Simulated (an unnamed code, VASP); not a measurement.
## Pt: VASP beside the unnamed code

The input INCAR:

```
SYSTEM = Pt
PREC     = Accurate       ! precision mode
ENCUT    = 520            ! plane-wave cutoff, eV
EDIFF    = 1E-6           ! SCF threshold, eV
ISMEAR   = 0              ! smearing method
SIGMA    = 0.15           ! smearing width, eV
LREAL    = .FALSE.        ! projectors in reciprocal space
LASPH    = .TRUE.         ! aspherical terms in the spheres
NELM     = 100            ! most SCF steps
ALGO     = Fast           ! electronic algorithm
ISIF     = 2              ! what is computed and relaxed
LWAVE    = .FALSE.        ! write WAVECAR
LCHARG   = .FALSE.        ! write CHGCAR
GGA      = PS             ! functional
NBANDS   = 17             ! bands
```

The input KPOINTS:

```
regular mesh
0
G
  18 18 10
  0 0 0
```

Contents of POSCAR:

```
Pt
1.0
    2.8158789281      0.0000000000      0.0000000000
   -1.4079394640      2.3429904235      0.0000000000
    0.0000000000      0.0000000000      4.7921340000
Pt
2
Direct
    0.6666666667      0.3333333333      0.7500000000
    0.3333333333      0.6666666667      0.2500000000
```

Input for the unnamed code:

```yaml
crystal:
  lattice:
    - [2.8158789281, 0.0, 0.0]
    - [-1.407939464, 2.3429904235, 0.0]
    - [0.0, 0.0, 4.792134]
  atoms:
    - { symbol: Pt, position: [0.6666666667, 0.3333333333, 0.75] }
    - { symbol: Pt, position: [0.3333333333, 0.6666666667, 0.25] }
basis:
  ecutwfc: 420
kpoints:
  mp_grid: { grid: [18, 18, 10] }
hamiltonian:
  xc: pbesol
scf:
  occupations: { method: gaussian, width: 0.15 }
output:
  forces: true
  stress: true
  eigenvalues: true
  write_density: true
  write_potential: true
  elf: true
  volumetric_format: npy
```

Change from the starting cell: strain +0.0200 x Voigt [1, -1, 0, 0, 0, 0], atoms carried along.

Alike in both runs: task single point; functional PBEsol; k mesh 18 × 18 × 10; occupations gaussian, width 0.15 eV; no spin polarisation.

|  | VASP | unnamed code |
| --- | --- | --- |
| version | VASP 6.6.1 | unnamed code |
| potentials or method | VASP PAW PBE potentials, release 64 (Pt) | scalar-relativistic, plane waves, PAW |
| plane-wave cutoff (eV) | 520 | 420 |
| valence electrons in the cell | 20 | 36 |

|  | VASP | unnamed code | unnamed code less VASP |
| --- | --- | --- | --- |
| gap on the k mesh at the Fermi level (eV) | none | none | - |
| pressure (GPa) | -10.8 | -10.4 | +0.38 |
| traceless stress, the component that is largest in VASP (GPa) | 4.16 | 4.15 | -0.014 |
| rms of the force components (eV/Å) | 0.008 | 0.008 | -0.0001 |

VASP's potentials were made for PBE, not for PBEsol. Atom by atom the forces differ by 0.000 eV/Å (rms over components). A gap of «none» marks a metal or a gap that the smearing closes. VASP's potentials hold 20 valence electrons a cell and the unnamed code's 36, so a difference there can come from the potentials and not from the codes.

Spin-orbit coupling is off throughout.

Time and hardware:

- unnamed code: 42 s of wall time on 1 thread of an Intel Xeon at 2.5 GHz (Skylake/Cascade Lake), started by `dft run input.yaml --threads 1 --pin off --max-ram 2560MiB --backend cpu --events-out ev --progress --plain --runs-dir out`.

Each time is that of a single run on a host shared with other jobs, which can slow it. A run may also have computed things that aren't shown. The unnamed code was a development build. These times show the scale of the cost.
